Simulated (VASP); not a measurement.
Set up this calculation in VASP 6.6.1, as the native input.

```
Task                   : relaxation of cell and atoms
Functional             : PBE
Potentials or basis    : VASP PAW PBE potentials, release 64 (Mg, Si, N)
Cutoff                 : 600 eV
k mesh                 : 4 × 4 × 5
Occupations            : gaussian, width 0.2 eV
Spin                   : no spin polarisation
Dipole correction      : no
Further INCAR settings : ALGO = Normal; EDIFF = 1e-07; IBRION = 2; EDIFFG = -0.08; NSW = 36; ISIF = 3
```

The structure of Mg2Si3N lies in POSCAR:

```
Mg2Si3N
1.0
    5.2952582000      0.0000000000      0.0000000000
   -2.6476291000      4.5858281200      0.0000000000
    0.0000000000      0.0000000000      3.6411022800
Mg Si N
2 3 1
Direct
    0.6666666700      0.3333333300      0.0000000000
    0.3333333300      0.6666666700      0.0000000000
    0.5000000000      0.0000000000      0.5000000000
    0.5000000000      0.5000000000      0.5000000000
    0.0000000000      0.5000000000      0.5000000000
    0.0000000000      0.0000000000      0.0000000000
```

The cell was generated, and may not be a known phase.

The input as run:

INCAR

```
SYSTEM = Mg2Si3N
PREC     = Accurate       ! precision mode
ENCUT    = 600            ! plane-wave cutoff, eV
EDIFF    = 1E-7           ! SCF threshold, eV
ISMEAR   = 0              ! smearing method
SIGMA    = 0.2            ! smearing width, eV
LREAL    = .FALSE.        ! projectors in reciprocal space
LASPH    = .TRUE.         ! aspherical terms in the spheres
NELM     = 120            ! most SCF steps
ALGO     = Normal         ! electronic algorithm
ISIF     = 3              ! what is computed and relaxed
LWAVE    = .FALSE.        ! write WAVECAR
LCHARG   = .FALSE.        ! write CHGCAR
GGA      = PE             ! functional
IBRION   = 2              ! ionic algorithm
NSW      = 36             ! ionic steps
EDIFFG   = -0.08          ! ionic threshold
GGA_COMPAT= .FALSE.      
NELMIN   = 4
```

KPOINTS

```
regular mesh
0
G
  4 4 5
  0 0 0
```

Potentials or basis: VASP PAW PBE potentials, release 64 (Mg, Si, N).

Run with:

```sh
$ cat potpaw_PBE.64/Mg/POTCAR potpaw_PBE.64/Si/POTCAR potpaw_PBE.64/N/POTCAR > POTCAR
$ mpirun -np 1 vasp_std > vasp.out
```

It gave:

| Quantity | Value |
| --- | --- |
| Relaxed volume | 16.91 Å³/atom |
| Relaxed cell | a = 4.822 Å, b = 4.822 Å, c = 5.040 Å, α = 90.00°, β = 90.00°, γ = 120.00° |
| Space group after relaxing (to 0.1 Å) | P6/mmm (No. 191) |
| Energy gained by relaxing | 791.0 meV/atom |
| Ionic steps | 9 |
| Pressure after relaxing | 0.0 GPa |
| Band gap on the k mesh | zero (an odd number of electrons rules out a gap without spin polarisation) |

Caveat: a cell axis changed by over 15 % at a fixed basis, so the end point is rough; an odd number of electrons without spin polarisation forces a metal; a magnetic or distorted state may lie lower.

Run time: 4.5 min on 1 thread of Intel Xeon 8481C, on a shared host, peak memory 0.24 GiB.
